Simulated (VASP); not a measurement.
# CuW2 (P6/mmm) in VASP: notebook

CuW2 is run at these levels: PBE; tasks: single point, relaxation of cell and atoms.

Everything below comes from runs of VASP 6.6.1. Logs are shortened: lines on timing, memory, paths and dates and some standing lists are left out, and cuts for length are marked.

### Step 1. The cell of the first run

The structure is hexagonal, space group P6/mmm (No. 191). The conventional cell has a = 3.555 Å, b = 3.555 Å, c = 3.839 Å, α = 90.00°, β = 90.00°, γ = 120.00°. Cu (site symmetry 6/mmm) has 12 W at 2.81 Å and 8 Cu at 3.56 to 3.84 Å within 3.9 Å. W (site symmetry -6m2) has 3 W at 2.05 Å within 2.7 Å.

### Step 2. Single point, PBE

INCAR reads:

```
PREC = Accurate
ENCUT = 600
EDIFF = 1E-6
ISMEAR = 0
SIGMA = 0.1
LREAL = F
LASPH = T
NELM = 120
ALGO = Normal
ISIF = 2
LWAVE = F
LCHARG = F
GGA = PE
NBANDS = 26
GGA_COMPAT = F
```

KPOINTS reads:

```
Automatic mesh
0
Gamma
  6 6 6
```

POSCAR reads:

```
CuW2
1.0
    3.5550677052      0.0000000000      0.0000000000
   -1.7775338526      3.0787789449      0.0000000000
    0.0000000000      0.0000000000      3.8385282532
Cu W
1 2
Direct
    0.0000000000      0.0000000000      0.0000000000
    0.3333333333      0.6666666667      0.5000000000
    0.6666666667      0.3333333333      0.5000000000
```

Potentials or basis: VASP PAW PBE potentials, release 64 (Cu, W_sv).

Run with:

```bash
$ cat potpaw_PBE.64/Cu/POTCAR potpaw_PBE.64/W_sv/POTCAR > POTCAR
$ mpirun -np 1 vasp_std > vasp.out
```

OUTCAR:

```text
PREC = Accurate
   ENCUT = 600
   EDIFF = 1E-6
   ISMEAR = 0
   LREAL = F
   LASPH = T
   NELM = 120
   ISIF = 2
   GGA = PE

 ion  position               nearest neighbor table
   1  0.000  0.000  0.000-   2 2.81   3 2.81   2 2.81   3 2.81   3 2.81   3 2.81   2 2.81   2 2.81
                             3 2.81   3 2.81   2 2.81   2 2.81
   2  0.333  0.667  0.500-   3 2.05   3 2.05   3 2.05   1 2.81   1 2.81   1 2.81   1 2.81   1 2.81
                             1 2.81
   3  0.667  0.333  0.500-   2 2.05   2 2.05   2 2.05   1 2.81   1 2.81   1 2.81   1 2.81   1 2.81
                             1 2.81

  LATTYP: Found a hexagonal cell.
 ALAT       =     3.5550677052
 C/A-ratio  =     1.0797342193

  Lattice vectors:

 A1 = (   3.5550677052,   0.0000000000,   0.0000000000)
 A2 = (  -1.7775338526,   3.0787789449,   0.0000000000)
 A3 = (   0.0000000000,   0.0000000000,   3.8385282532)

Analysis of symmetry for initial positions (statically):
=====================================================================
 Subroutine PRICEL returns:
 Original cell was already a primitive cell.

 Routine SETGRP: Setting up the symmetry group for a
 hexagonal supercell.

 Subroutine GETGRP returns: Found 24 space group operations
 (whereof 24 operations were pure point group operations)
 out of a pool of 24 trial point group operations.

The static configuration has the point symmetry D_6h.

Analysis of symmetry for dynamics (positions and initial velocities):
=====================================================================
 Subroutine PRICEL returns:
 Original cell was already a primitive cell.

 Routine SETGRP: Setting up the symmetry group for a
 hexagonal supercell.

 Subroutine GETGRP returns: Found 24 space group operations
 (whereof 24 operations were pure point group operations)
 out of a pool of 24 trial point group operations.

The dynamic configuration has the point symmetry D_6h.

 Subroutine INISYM returns: Found 24 space group operations
 (whereof 24 operations are pure point group operations),
 and found     1 'primitive' translations

----------------------------------------------------------------------------------------

                                     Primitive cell

  volume of cell :      42.0137

  direct lattice vectors                    reciprocal lattice vectors
     3.555067705  0.000000000  0.000000000     0.281288595  0.162402046  0.000000000
    -1.777533853  3.078778945  0.000000000     0.000000000  0.324804092  0.000000000
     0.000000000  0.000000000  3.838528253     0.000000000  0.000000000  0.260516514

  length of vectors
     3.555067705  3.555067705  3.838528253     0.324804092  0.324804092  0.260516514

  position of ions in fractional coordinates (direct lattice)
     0.000000000  0.000000000  0.000000000
     0.333333333  0.666666667  0.500000000
     0.666666667  0.333333333  0.500000000

  ion indices of the primitive-cell ions
   primitive index   ion index
                 1           1
                 2           2
                 3           3

----------------------------------------------------------------------------------------

 KPOINTS: Automatic mesh

Automatic generation of k-mesh.
 Grid dimensions read from file:
 generate k-points for:    6    6    6

 Generating k-lattice:

  Cartesian coordinates                     Fractional coordinates (reciprocal lattice)
     0.046881433  0.027067008  0.000000000     0.166666667 -0.000000000  0.000000000
     0.000000000  0.054134015  0.000000000     0.000000000  0.166666667  0.000000000
     0.000000000  0.000000000  0.043419419     0.000000000  0.000000000  0.166666667

  Length of vectors
     0.054134015  0.054134015  0.043419419

  Shift w.r.t. Gamma in fractional coordinates (k-lattice)
     0.000000000  0.000000000  0.000000000

 Subroutine IBZKPT returns following result:
 ===========================================

 Found     28 irreducible k-points:

 Following reciprocal coordinates:
            Coordinates               Weight
  0.000000  0.000000  0.000000      1.000000
  0.166667  0.000000  0.000000      6.000000
  0.333333  0.000000  0.000000      6.000000
  0.500000  0.000000  0.000000      3.000000
  0.166667  0.166667  0.000000      6.000000
  0.333333  0.166667  0.000000     12.000000
[... 16 lines left out ...]
  0.166667  0.000000  0.500000      6.000000
  0.333333  0.000000  0.500000      6.000000
 [... further k-points ...]
   k-points           NKPTS =     28   k-points in BZ     NKDIM =     28   number of bands    NBANDS=     26
   number of dos      NEDOS =    301   number of ions     NIONS =      3
   total plane-waves  NPLWV =  25088
   dimension x,y,z NGX =    28 NGY =   28 NGZ =   32
   dimension x,y,z NGXF=    56 NGYF=   56 NGZF=   64
   ions per type =               1   2
   NGX,Y,Z   is equivalent  to a cutoff of  13.09, 13.09, 13.86 a.u.
   NGXF,Y,Z  is equivalent  to a cutoff of  26.19, 26.19, 27.72 a.u.
 SYSTEM =  unknown system
   PREC   = accura    normal or accurate (medium, high low for compatibility)
   ISTART =      0    job   : 0-new  1-cont  2-samecut
   ICHARG =      2    charge: 1-file 2-atom 10-const
   ISPIN  =      1    spin polarized calculation?
   LNONCOLLINEAR =      F non collinear calculations
   LSORBIT =      F    spin-orbit coupling
   LASPH  =      T    aspherical Exc in radial PAW
   ENCUT  =  600.0 eV  44.10 Ry    6.64 a.u.   7.10  7.10  7.67*2*pi/ulx,y,z
   NELM   =    120;   NELMIN=  2; NELMDL= -5     # of ELM steps
   EDIFF  = 0.1E-05   stopping-criterion for ELM
   LREAL  =      F    real-space projection
   EDIFFG = 0.1E-04   stopping-criterion for IOM
   NSW    =      0    number of steps for IOM
   IBRION =     -1    ionic relax: 0-MD 1-quasi-New 2-CG
   NFREE  =      0    steps in history (QN), initial steepest desc. (CG)
   ISIF   =      2    stress and relaxation
   ISYM   =      2    0-nonsym 1-usesym 2-fastsym
   POTIM  = 0.5000    time-step for ionic-motion
   TEBEG  =    0.0;   TEEND  =   0.0 temperature during run
   PSTRESS=    0.0 pullay stress
   NELECT =      39.0000    total number of electrons
   NUPDOWN=      -1.0000    fix difference up-down
   EMIN   =  10.00;   EMAX   =-10.00  energy-range for DOS
   EFERMI =   0.00;   METHOD = LEGACY
   ISMEAR =     0;   SIGMA  =   0.10  broadening in eV -4-tet -1-fermi 0-gaus
   EFERMI_NEDOS =   21; number of points for ismear=-14 and -15
   IALGO  =     38    algorithm
   IMIX   =      4    mixing-type and parameters
     AMIX     =   0.40;   BMIX     =  1.00
     AMIX_MAG =   1.60;   BMIX_MAG =  1.00
  volume/ion in A,a.u.               =      14.00        94.51
  Fermi-wavevector in a.u.,A,eV,Ry     =   1.596979  3.017854 34.699528  2.550343
  Thomas-Fermi vector in A             =   2.694657
   LORBIT       =      0    0 simple, 1 ext, 2 COOP (PROOUT), +10 PAW based schemes
   GGA     = PE    functional components
   LHFCALC =     F    Hartree Fock is set to
   AEXX    =    0.0000 exact exchange contribution
   IVDW    =     0    specifies the selected vdW correction
   LEPSILON=     F    determine dielectric tensor
   LRPA    =     F    only Hartree local field effects (RPA)
 non-spin polarized calculation
 Gauss-broadening in eV      SIGMA  =   0.10
  energy-cutoff  :      600.00
  volume of cell :       42.01
 maximum number of plane-waves:      1419
   NGX = 15   NGY = 15   NGZ = 15

 number of electron      39.0000005 magnetization

 Free energy of the ion-electron system (eV)
  ---------------------------------------------------
  ext. energy  EPLUGINS =         0.00000000
  ---------------------------------------------------
  free energy    TOTEN  =       -18.59406224 eV

  energy without entropy =      -18.58791512  energy(sigma->0) =      -18.59098868

 E-fermi :  10.9289     XC(G=0): -13.2426

 val. band max:       10.8550741688   @ k =   0.3333   0.0000   0.0000
 cond. band min:      10.9704888528   @ k =   0.3333   0.3333   0.1667
 fundamental gap:      0.1154146840
 Fermi energy:        10.9288684269

 k-point     1 :       0.0000    0.0000    0.0000
  band No.  band energies     occupation
      1     -63.8671      2.00000
      2     -61.8752      2.00000
      3     -30.3774      2.00000
      4     -30.3774      2.00000
      5     -28.0251      2.00000
      6     -26.1581      2.00000
[... 18 lines left out ...]
     25      14.6738      0.00000
     26      21.2087      0.00000

 k-point     2 :       0.1667    0.0000    0.0000
  band No.  band energies     occupation
      1     -63.7599      2.00000
      2     -62.0052      2.00000
      3     -30.4954      2.00000
      4     -30.1265      2.00000
      5     -27.9238      2.00000
      6     -26.2786      2.00000
[... 18 lines left out ...]
     25      17.2266      0.00000
     26      18.7728      0.00000

 k-point     3 :       0.3333    0.0000    0.0000
  band No.  band energies     occupation
      1     -63.4783      2.00000
      2     -62.3321      2.00000
      3     -30.7098      2.00000
      4     -29.5461      2.00000
      5     -27.6579      2.00000
      6     -26.5828      2.00000
[... 18 lines left out ...]
     25      17.6927      0.00000
     26      18.6225      0.00000

 k-point     4 :       0.5000    0.0000    0.0000
  band No.  band energies     occupation
      1     -63.2468      2.00000
      2     -62.5861      2.00000
      3     -30.8081      2.00000
      4     -29.1884      2.00000
      5     -27.4396      2.00000
      6     -26.8202      2.00000
[... 18 lines left out ...]
     25      17.4462      0.00000
     26      19.7781      0.00000
[... 496 lines left out ...]
      1     -63.8665      2.00000
      2     -61.8748      2.00000
      3     -30.3752      2.00000
      4     -30.3752      2.00000
      5     -28.0628      2.00000
      6     -26.1742      2.00000
[... 18 lines left out ...]
     25      15.5477      0.00000
     26      22.2169      0.00000

 k-point    23 :       0.1667    0.0000    0.5000
  band No.  band energies     occupation
      1     -63.7594      2.00000
      2     -62.0048      2.00000
      3     -30.4934      2.00000
      4     -30.1244      2.00000
      5     -27.9596      2.00000
      6     -26.2961      2.00000
[... 18 lines left out ...]
     25      15.0355      0.00000
     26      20.3109      0.00000

 k-point    24 :       0.3333    0.0000    0.5000
  band No.  band energies     occupation
      1     -63.4778      2.00000
      2     -62.3317      2.00000
      3     -30.7080      2.00000
      4     -29.5434      2.00000
      5     -27.6890      2.00000
      6     -26.6036      2.00000
[... 18 lines left out ...]
     25      16.2518      0.00000
     26      17.1558      0.00000

 [... further k-points ...]

------------------------ aborting loop because EDIFF is reached ----------------------------------------

  FORCE on cell =-STRESS in cart. coord.  units (eV):
  Direction    XX          YY          ZZ          XY          YZ          ZX
  --------------------------------------------------------------------------------------
  -------------------------------------------------------------------------------------
  Total       45.5084363     45.5084363      1.5952368      0.0000000     -0.0000000      0.0000000
  in kB     1735.4470585   1735.4470585     60.8337552      0.0000000     -0.0000000      0.0000000
  external PRESSURE =    1177.2426241 kB  Pullay stress =       0.0000000 kB

 VOLUME and BASIS-vectors are now :
 -----------------------------------------------------------------------------
  energy-cutoff  :      600.00
  volume of cell :       42.01
      direct lattice vectors                 reciprocal lattice vectors
     3.555067705  0.000000000  0.000000000     0.281288595  0.162402046  0.000000000
    -1.777533853  3.078778945  0.000000000     0.000000000  0.324804092  0.000000000
     0.000000000  0.000000000  3.838528253     0.000000000  0.000000000  0.260516514

 POSITION                                       TOTAL-FORCE (eV/Angst)
 -----------------------------------------------------------------------------------
      0.00000      0.00000      0.00000        -0.000000      0.000000      0.000000
     -0.00000      2.05252      1.91926        -0.000000      0.000000      0.000000
      1.77753      1.02626      1.91926         0.000000     -0.000000      0.000000
 -----------------------------------------------------------------------------------
    total drift:                               -0.000000      0.000000     -0.000000

  FREE ENERGIE OF THE ION-ELECTRON SYSTEM (eV)
  ---------------------------------------------------
  free  energy   TOTEN  =       -18.5940622416 eV

  energy  without entropy=      -18.5879151244  energy(sigma->0) =      -18.59098868
```

It took 64 s on 1 thread of Intel Xeon 8481C, shared host; peak memory 0.19 GiB.

Results:

```yaml
Free_energy: -18.5941 eV
Pressure: 117.7 GPa
Band_gap_on_the_k_mesh: zero (an odd number of electrons rules out a gap without spin polarisation)
```

Stress tensor (GPa, compression positive):
```
173.54   0.00   0.00
  0.00 173.54   0.00
  0.00   0.00   6.08
```

Caveat: atoms lie so close that the PAW spheres overlap strongly, which falsifies energies and pressures; the stress differs along the axes, from 6 to 174 GPa; spin-orbit coupling is left out, which moves the levels of the heavy elements.

(Continued in part 2 of 2.)

The gap in the log of VASP goes by the Fermi energy; the results here count the filled bands.